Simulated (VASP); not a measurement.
The system is Ni5C2, a slab with vacuum.

```
CELL_PARAMETERS angstrom
2.49200 0.00000 0.00000
-1.24600 2.15814 0.00000
0.00000 0.00000 24.33600
ATOMIC_POSITIONS crystal
Ni 0.00000 0.00000 0.26709
Ni 0.33333 0.66667 0.35067
Ni 0.66667 0.33333 0.43425
Ni 0.00000 0.00000 0.51783
Ni 0.33333 0.66667 0.60141
C 0.33333 0.66667 0.73291
C 0.66667 0.33333 0.73291
```

Base run:

```yaml
Program: VASP 6.6.1
Functional: vdW-DF2
Potentials_or_basis: VASP PAW PBE potentials, release 64 (Ni, C)
Cutoff: 520 eV
k_mesh: 12 × 12 × 1
Occupations: fermi-dirac, width 0.05 eV
Spin: collinear spin, ferromagnetic start
Starting_moments: "[1.0, 1.0, 1.0, 1.0, 1.0, 0.0, 0.0] μB"
```

Its results: net moment 3.16 μB per cell; site moments Ni +0.64, +0.65, +0.63 (each value once); C -0.00, +0.01 μB; largest force 0.333 eV/Å.

Q: The run is repeated on the same cell with these changes: functional from vdW-DF2 to vdW-DF. What comes out?

A: Net moment 3.30 μB per cell; site moments Ni +0.67, +0.68, +0.66 (each value once); C -0.00, +0.01 μB; largest force 0.134 eV/Å.

Caveats: the PAW data sets were made with another functional, which shifts forces and pressure a little.

Wall times with 7 atoms in the input: vdW-DF single point, 11 min; vdW-DF2 single point, 11 min. They ran on one MPI rank of Intel Xeon 6975P-C (Granite Rapids). Launch command: `mpirun -np 1 vasp_std > vasp.out`. This isn't a like-for-like benchmark. The hosts were shared with other jobs.
